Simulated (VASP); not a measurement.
Set up this calculation in VASP 6.6.1, as the native input.

| Item | Value |
| --- | --- |
| Task | single point |
| Functional | PBEsol |
| Potentials or basis | VASP PAW PBE potentials, release 64 (S, Pt) |
| Cutoff | 400 eV |
| k mesh | 12 × 12 × 1 |
| Occupations | gaussian, width 0.04 eV |
| Spin | no spin polarisation |
| Dipole correction | yes |
| Further INCAR settings | ALGO = Normal; EDIFF = 1e-06; NBANDS = 18; NELMDL = -8 |

The structure of PtS2 lies in POSCAR:

```
PtS2
1.0
    3.5156296557      0.0000000000      0.0000000000
   -1.7578148279      3.0446245921      0.0000000000
    0.0000000000      0.0000000000     24.7000000000
S Pt
2 1
Direct
    0.3333333333      0.6666666667      0.5884231937
    0.0000000000      0.0000000000      0.6881008808
    0.6666666667      0.3333333333      0.6382639296
```

One way to write it, as run:

INCAR

```
ALGO = Normal
DIPOL = 0.5 0.5 0.638
EDIFF = 1E-6
ENCUT = 400
GGA = PS
GGA_COMPAT = False
IDIPOL = 3
ISIF = 2
ISMEAR = 0
LASPH = True
LCHARG = False
LDIPOL = True
LREAL = False
LWAVE = False
NBANDS = 18
NELM = 120
NELMDL = -8
PREC = Accurate
SIGMA = 0.04
```

KPOINTS

```
k-points
0
Gamma
  12 12 1
```

Potentials or basis: VASP PAW PBE potentials, release 64 (S, Pt).

Run with:

```sh
$ cat potpaw_PBE.64/S/POTCAR potpaw_PBE.64/Pt/POTCAR > POTCAR
$ mpirun -np 1 vasp_std > vasp.out
```

It gave:

| Item | Value |
| --- | --- |
| Largest force | 0.054 eV/Å |
| Band gap on the k mesh | 1.83 eV (least direct gap 1.98 eV) |

Caveat: the PAW data sets were made with another functional, which shifts forces and pressure a little; spin-orbit coupling is left out, which moves the levels of the heavy elements.

Wall time 110 s on 1 thread of Intel(R) Xeon(R) Processor (Emerald Rapids), with other jobs on the host, peak memory 0.31 GiB.
